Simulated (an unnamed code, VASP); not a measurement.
# LiAlF4 in VASP and in the unnamed code

```
Li Al F
1.0
     5.50240    0.00000    0.00000
     0.00000    5.50240    0.00000
     0.00000    0.00000    9.38194
Li Al F
2 2 8
Direct
  0.00000 0.50000 0.00000
  0.50000 0.00000 0.50000
  0.00000 0.00000 0.25000
  0.00000 0.00000 0.75000
  0.00000 0.25187 0.14586
  0.00000 0.74813 0.14586
  0.00000 0.25187 0.85413
  0.00000 0.74813 0.85413
  0.25187 0.00000 0.35413
  0.74813 0.00000 0.35413
  0.25187 0.00000 0.64587
  0.74813 0.00000 0.64587
```

Alike in both runs: task single point; functional r2SCAN; k mesh 4 × 4 × 4; occupations gaussian, width 0.02 eV; no spin polarisation.

```csv
,VASP,unnamed code
version,VASP 6.6.1,unnamed code
potentials or method,"VASP PAW PBE potentials, release 64 (Li_sv, Al, F)","scalar-relativistic, plane waves, PAW"
plane-wave cutoff (eV),520,500
valence electrons in the cell,68,68
```

The unnamed code gave:

* gap on the k mesh at the Fermi level (eV): 7.62
* least direct gap on the mesh (eV): 7.64
* rms of the force components (eV/Å): 0.165

What did VASP give for the same quantities?

gap on the k mesh at the Fermi level (eV): 7.63; least direct gap on the mesh (eV): 7.64; rms of the force components (eV/Å): 0.115.

VASP's potentials were made for PBE, not for r2SCAN. Atom by atom the forces differ by 0.052 eV/Å (rms over components). The functional is the same, so the differences come from potentials, cutoffs and numerics. The unnamed code's warnings: xc potential rough in thin density.

Noted on VASP's run: the cutoff is under 1.25 times that of the potentials, so the pressure is a little rough.

How long it took:

- unnamed code: 48 s of wall time on 4 threads of an Arm Neoverse V1, started by `dft run input.yaml --threads 4 --pin off --max-ram 8192MiB --backend cpu --events-out ev --progress --plain --runs-dir out`.

Each run was timed once on a shared host, so it is rough. A run may also have computed things that aren't shown. The unnamed code was a development build.
